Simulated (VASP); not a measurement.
# SnSe (P2_1) in VASP: single point with PBE

Aim: the single point of SnSe with PBE.

Program: VASP 6.6.1. These are calculated values, not measurements. Logs are shortened: lines on timing, memory, paths and dates and some standing lists are left out, and cuts for length are marked.

## 1. The cell of the first run

The structure is monoclinic, space group P2_1 (No. 4). Conventional cell: a = 4.256 Å, b = 4.213 Å, c = 10.806 Å, α = 90.00°, β = 91.16°, γ = 90.00°. Sn (site symmetry 1) has 5 Se at 2.61 to 3.20 Å within 3.4 Å. Se (site symmetry 1) has 5 Sn at 2.61 to 3.20 Å within 3.4 Å.

## 2. Single point, PBE (strained and its atoms moved)

Input file INCAR:

```
SYSTEM = SnSe
PREC = Accurate
ENCUT = 520
EDIFF = 1E-6
ISMEAR = 0
SIGMA = 0.02
LREAL = .False.
LASPH = .True.
NELM = 100
ALGO = Normal
ISIF = 2
LWAVE = .False.
LCHARG = .True.
GGA = PE
LELF = .True.
LVHAR = .True.
NBANDS = 28
```

Input file KPOINTS:

```
regular mesh
0
Gamma
  6 6 4
  0 0 0
```

Input file POSCAR:

```
SnSe
1.0
    4.2559729263      0.0000000000     -0.0428532742
    0.0000000000      4.2131196521      0.0000000000
   -0.1099069213      0.0000000000     10.8049494330
Sn Se
2 2
Direct
    0.5070164340     -0.0191219140      0.3933871960
   -0.0070164340      0.4808780860      0.6066128040
    0.4678503427      0.0191219140      0.6336845855
    0.0321496573      0.5191219140      0.3663154145
```

Potentials or basis: VASP PAW PBE potentials, release 64 (Sn_d, Se).

Launch:

```sh
$ cat potpaw_PBE.64/Sn_d/POTCAR potpaw_PBE.64/Se/POTCAR > POTCAR
$ mpirun -np 1 vasp_std > vasp.out
```

OUTCAR:

```text
SYSTEM = SnSe
   PREC = Accurate
   ENCUT = 520
   EDIFF = 1E-6
   ISMEAR = 0
   LREAL = .False.
   LASPH = .True.
   NELM = 100
   ISIF = 2
   GGA = PE

 ion  position               nearest neighbor table
   1  0.507  0.981  0.393-   3 2.61   4 2.82   4 2.98   4 3.05   4 3.20   2 3.72   2 3.72
   2  0.993  0.481  0.607-   4 2.61   3 2.82   3 2.98   3 3.05   3 3.20   1 3.72   1 3.72
   3  0.468  0.019  0.634-   1 2.61   2 2.82   2 2.98   2 3.05   2 3.20
   4  0.032  0.519  0.366-   2 2.61   1 2.82   1 2.98   1 3.05   1 3.20

  LATTYP: Found a simple monoclinic cell.
 ALAT       =     4.2561886651
 B/A-ratio  =     0.9898808497
 C/A-ratio  =     2.5387757100
 COS(beta)  =    -0.0202388047

  Lattice vectors:

 A1 = (   4.2559729263,   0.0000000000,  -0.0428532742)
 A2 = (   0.0000000000,   4.2131196521,   0.0000000000)
 A3 = (  -0.1099069213,   0.0000000000,  10.8049494330)

Analysis of symmetry for initial positions (statically):
=====================================================================
 Subroutine PRICEL returns:
 Original cell was already a primitive cell.

 Routine SETGRP: Setting up the symmetry group for a
 simple monoclinic supercell.

 Subroutine GETGRP returns: Found  2 space group operations
 (whereof  1 operations were pure point group operations)
 out of a pool of  4 trial point group operations.

The static configuration has the point symmetry C_1 .
 The point group associated with its full space group is C_2 .

Analysis of symmetry for dynamics (positions and initial velocities):
=====================================================================
 Subroutine PRICEL returns:
 Original cell was already a primitive cell.

 Routine SETGRP: Setting up the symmetry group for a
 simple monoclinic supercell.

 Subroutine GETGRP returns: Found  2 space group operations
 (whereof  1 operations were pure point group operations)
 out of a pool of  4 trial point group operations.

The dynamic configuration has the point symmetry C_1 .
 The point group associated with its full space group is C_2 .

 Subroutine INISYM returns: Found  2 space group operations
 (whereof  1 operations are pure point group operations),
 and found     1 'primitive' translations

----------------------------------------------------------------------------------------

                                     Primitive cell

  volume of cell :     193.7229

  direct lattice vectors                    reciprocal lattice vectors
     4.255972926  0.000000000 -0.042853274     0.234987968  0.000000000  0.002390275
     0.000000000  4.213119652  0.000000000     0.000000000  0.237353810  0.000000000
    -0.109906921  0.000000000 10.804949433     0.000931981  0.000000000  0.092559659

  length of vectors
     4.256188665  4.213119652 10.805508400     0.235000125  0.237353810  0.092564351

  position of ions in fractional coordinates (direct lattice)
     0.507016434  0.980878086  0.393387196
     0.992983566  0.480878086  0.606612804
     0.467850343  0.019121914  0.633684585
     0.032149657  0.519121914  0.366315415

  ion indices of the primitive-cell ions
   primitive index   ion index
                 1           1
                 2           2
                 3           3
                 4           4

----------------------------------------------------------------------------------------

 KPOINTS: regular mesh

Automatic generation of k-mesh.
 Grid dimensions read from file:
 generate k-points for:    6    6    4

 Generating k-lattice:

  Cartesian coordinates                     Fractional coordinates (reciprocal lattice)
     0.039164661  0.000000000  0.000398379     0.166666667  0.000000000  0.000000000
     0.000000000  0.039558968  0.000000000     0.000000000  0.166666667  0.000000000
     0.000232995  0.000000000  0.023139915    -0.000000000  0.000000000  0.250000000

  Length of vectors
     0.039166687  0.039558968  0.023141088

  Shift w.r.t. Gamma in fractional coordinates (k-lattice)
     0.000000000  0.000000000  0.000000000

 Subroutine IBZKPT returns following result:
 ===========================================

 Found     56 irreducible k-points:

 Following reciprocal coordinates:
            Coordinates               Weight
  0.000000  0.000000  0.000000      1.000000
  0.166667  0.000000 -0.000000      2.000000
  0.333333  0.000000  0.000000      2.000000
  0.500000  0.000000 -0.000000      1.000000
  0.000000  0.166667  0.000000      2.000000
  0.166667  0.166667 -0.000000      4.000000
[... 16 lines left out ...]
  0.000000  0.166667  0.250000      4.000000
  0.166667  0.166667  0.250000      4.000000
 [... further k-points ...]
   k-points           NKPTS =     56   k-points in BZ     NKDIM =     56   number of bands    NBANDS=     28
   number of dos      NEDOS =    301   number of ions     NIONS =      4
   total plane-waves  NPLWV =  81920
   dimension x,y,z NGX =    32 NGY =   32 NGZ =   80
   dimension x,y,z NGXF=    64 NGYF=   64 NGZF=  160
   ions per type =               2   2
   NGX,Y,Z   is equivalent  to a cutoff of  12.50, 12.63, 12.31 a.u.
   NGXF,Y,Z  is equivalent  to a cutoff of  25.00, 25.25, 24.62 a.u.
 SYSTEM =  SnSe
   PREC   = accura    normal or accurate (medium, high low for compatibility)
   ISTART =      0    job   : 0-new  1-cont  2-samecut
   ICHARG =      2    charge: 1-file 2-atom 10-const
   ISPIN  =      1    spin polarized calculation?
   LNONCOLLINEAR =      F non collinear calculations
   LSORBIT =      F    spin-orbit coupling
   LASPH  =      T    aspherical Exc in radial PAW
   ENCUT  =  520.0 eV  38.22 Ry    6.18 a.u.   7.91  7.83 20.09*2*pi/ulx,y,z
   NELM   =    100;   NELMIN=  2; NELMDL= -5     # of ELM steps
   EDIFF  = 0.1E-05   stopping-criterion for ELM
   LREAL  =      F    real-space projection
   EDIFFG = 0.1E-04   stopping-criterion for IOM
   NSW    =      0    number of steps for IOM
   IBRION =     -1    ionic relax: 0-MD 1-quasi-New 2-CG
   NFREE  =      0    steps in history (QN), initial steepest desc. (CG)
   ISIF   =      2    stress and relaxation
   ISYM   =      2    0-nonsym 1-usesym 2-fastsym
   POTIM  = 0.5000    time-step for ionic-motion
   TEBEG  =    0.0;   TEEND  =   0.0 temperature during run
   PSTRESS=    0.0 pullay stress
   NELECT =      40.0000    total number of electrons
   NUPDOWN=      -1.0000    fix difference up-down
   EMIN   =  10.00;   EMAX   =-10.00  energy-range for DOS
   EFERMI =   0.00;   METHOD = LEGACY
   ISMEAR =     0;   SIGMA  =   0.02  broadening in eV -4-tet -1-fermi 0-gaus
   EFERMI_NEDOS =   21; number of points for ismear=-14 and -15
   IALGO  =     38    algorithm
   IMIX   =      4    mixing-type and parameters
     AMIX     =   0.40;   BMIX     =  1.00
     AMIX_MAG =   1.60;   BMIX_MAG =  1.00
  volume/ion in A,a.u.               =      48.43       326.83
  Fermi-wavevector in a.u.,A,eV,Ry     =   0.967612  1.828521 12.738764  0.936273
  Thomas-Fermi vector in A             =   2.097512
   LORBIT       =      0    0 simple, 1 ext, 2 COOP (PROOUT), +10 PAW based schemes
   GGA     = PE    functional components
   LHFCALC =     F    Hartree Fock is set to
   AEXX    =    0.0000 exact exchange contribution
   IVDW    =     0    specifies the selected vdW correction
   LEPSILON=     F    determine dielectric tensor
   LRPA    =     F    only Hartree local field effects (RPA)
 non-spin polarized calculation
 Gauss-broadening in eV      SIGMA  =   0.02
  energy-cutoff  :      520.00
  volume of cell :      193.72
 maximum number of plane-waves:      5240
   NGX = 15   NGY = 15   NGZ = 41

 number of electron      40.0000000 magnetization

 Free energy of the ion-electron system (eV)
  ---------------------------------------------------
  ext. energy  EPLUGINS =         0.00000000
  ---------------------------------------------------
  free energy    TOTEN  =       -15.97582092 eV

  energy without entropy =      -15.97582092  energy(sigma->0) =      -15.97582092

 E-fermi :   1.1767     XC(G=0):  -6.1575

 val. band max:        1.0706496467   @ k =   0.3333   0.0000   0.5000
 cond. band min:       2.0731937954   @ k =   0.0000   0.5000   0.0000
 fundamental gap:      1.0025441487
 Fermi energy:         1.1766547355

 k-point     1 :       0.0000    0.0000    0.0000
  band No.  band energies     occupation
      1     -20.2576      2.00000
      2     -20.2345      2.00000
      3     -20.2330      2.00000
      4     -20.2163      2.00000
      5     -20.2070      2.00000
      6     -20.1992      2.00000
[... 20 lines left out ...]
     27       6.1120      0.00000
     28       6.1470      0.00000

 k-point     2 :       0.1667    0.0000   -0.0000
  band No.  band energies     occupation
      1     -20.2524      2.00000
      2     -20.2368      2.00000
      3     -20.2300      2.00000
      4     -20.2157      2.00000
      5     -20.2118      2.00000
      6     -20.2013      2.00000
[... 20 lines left out ...]
     27       5.6396      0.00000
     28       6.0844      0.00000

 k-point     3 :       0.3333    0.0000    0.0000
  band No.  band energies     occupation
      1     -20.2440      2.00000
      2     -20.2379      2.00000
      3     -20.2251      2.00000
      4     -20.2196      2.00000
      5     -20.2139      2.00000
      6     -20.2049      2.00000
[... 20 lines left out ...]
     27       5.6254      0.00000
     28       7.4735      0.00000

 k-point     4 :       0.5000    0.0000   -0.0000
  band No.  band energies     occupation
      1     -20.2449      2.00000
      2     -20.2316      2.00000
      3     -20.2251      2.00000
      4     -20.2219      2.00000
      5     -20.2129      2.00000
      6     -20.2069      2.00000
[... 20 lines left out ...]
     27       6.6324      0.00000
     28       6.6464      0.00000

 k-point     5 :       0.0000    0.1667    0.0000
  band No.  band energies     occupation
      1     -20.2522      2.00000
      2     -20.2362      2.00000
      3     -20.2287      2.00000
      4     -20.2190      2.00000
      5     -20.2109      2.00000
      6     -20.2010      2.00000
[... 20 lines left out ...]
     27       5.6933      0.00000
     28       6.2653      0.00000

 k-point     6 :       0.1667    0.1667   -0.0000
  band No.  band energies     occupation
      1     -20.2489      2.00000
      2     -20.2393      2.00000
      3     -20.2262      2.00000
      4     -20.2187      2.00000
      5     -20.2111      2.00000
      6     -20.2022      2.00000
[... 463 lines left out ...]
      5     -20.2139      2.00000
      6     -20.2049      2.00000
[... 20 lines left out ...]
     27       5.9292      0.00000
     28       7.4324      0.00000

 k-point    22 :      -0.1667    0.0000    0.2500
  band No.  band energies     occupation
      1     -20.2524      2.00000
      2     -20.2368      2.00000
      3     -20.2300      2.00000
      4     -20.2157      2.00000
      5     -20.2118      2.00000
      6     -20.2013      2.00000
[... 20 lines left out ...]
     27       5.6584      0.00000
     28       6.0745      0.00000

 k-point    23 :       0.0000    0.1667    0.2500
  band No.  band energies     occupation
      1     -20.2522      2.00000
      2     -20.2362      2.00000
      3     -20.2287      2.00000
      4     -20.2190      2.00000
      5     -20.2109      2.00000
      6     -20.2010      2.00000
[... 20 lines left out ...]
     27       5.6896      0.00000
     28       6.2705      0.00000

 k-point    24 :       0.1667    0.1667    0.2500
  band No.  band energies     occupation
      1     -20.2489      2.00000
      2     -20.2393      2.00000
      3     -20.2262      2.00000
      4     -20.2187      2.00000
      5     -20.2111      2.00000
      6     -20.2022      2.00000
[... 20 lines left out ...]
     27       5.6110      0.00000
     28       6.7108      0.00000

 [... further k-points ...]

------------------------ aborting loop because EDIFF is reached ----------------------------------------

  FORCE on cell =-STRESS in cart. coord.  units (eV):
  Direction    XX          YY          ZZ          XY          YZ          ZX
  --------------------------------------------------------------------------------------
  -------------------------------------------------------------------------------------
  Total        2.5325673      3.0609280      4.2762688      0.0000000      0.0000000      0.7949457
  in kB       20.9454967     25.3152830     35.3667112      0.0000000      0.0000000      6.5745665
  external PRESSURE =      27.2091637 kB  Pullay stress =       0.0000000 kB

 VOLUME and BASIS-vectors are now :
 -----------------------------------------------------------------------------
  energy-cutoff  :      520.00
  volume of cell :      193.72
      direct lattice vectors                 reciprocal lattice vectors
     4.255972926  0.000000000 -0.042853274     0.234987968  0.000000000  0.002390275
     0.000000000  4.213119652  0.000000000     0.000000000  0.237353810  0.000000000
    -0.109906921  0.000000000 10.804949433     0.000931981  0.000000000  0.092559659

 POSITION                                       TOTAL-FORCE (eV/Angst)
 -----------------------------------------------------------------------------------
      2.11461      4.13256      4.22880         0.104882      0.145398     -1.101603
      4.15944      2.02600      6.51187        -0.104882      0.145398      1.101603
      1.92151      0.08056      6.82688         0.368044     -0.145398      0.614772
      0.09657      2.18712      3.95664        -0.368044     -0.145398     -0.614772
 -----------------------------------------------------------------------------------
    total drift:                               -0.000000     -0.000955     -0.000006

  FREE ENERGIE OF THE ION-ELECTRON SYSTEM (eV)
  ---------------------------------------------------
  free  energy   TOTEN  =       -15.9758209171 eV

  energy  without entropy=      -15.9758209171  energy(sigma->0) =      -15.97582092
```

Run time: 2.4 min. Hardware: 1 thread of AMD EPYC 9R45 (Zen 5), shared host; peak memory 0.4 GiB.

Results:

* Free energy: -15.9758 eV
* Pressure: 2.7 GPa
* Largest force: 1.116 eV/Å
* Band gap on the k mesh: 1.00 eV, indirect (least direct gap 1.15 eV)

Forces on the atoms (eV/Å):
```
Sn   0.105  0.145 -1.102
Sn  -0.105  0.145  1.102
Se   0.368 -0.145  0.615
Se  -0.368 -0.145 -0.615
```

Caveat: the cell differs from its parent crystal (strained and its atoms moved); spin-orbit coupling is left out, which moves the levels of the heavy elements; forces of over 1 eV/Å act on the atoms, so gaps and moduli don't describe the material at rest. A k mesh can miss the band edges.
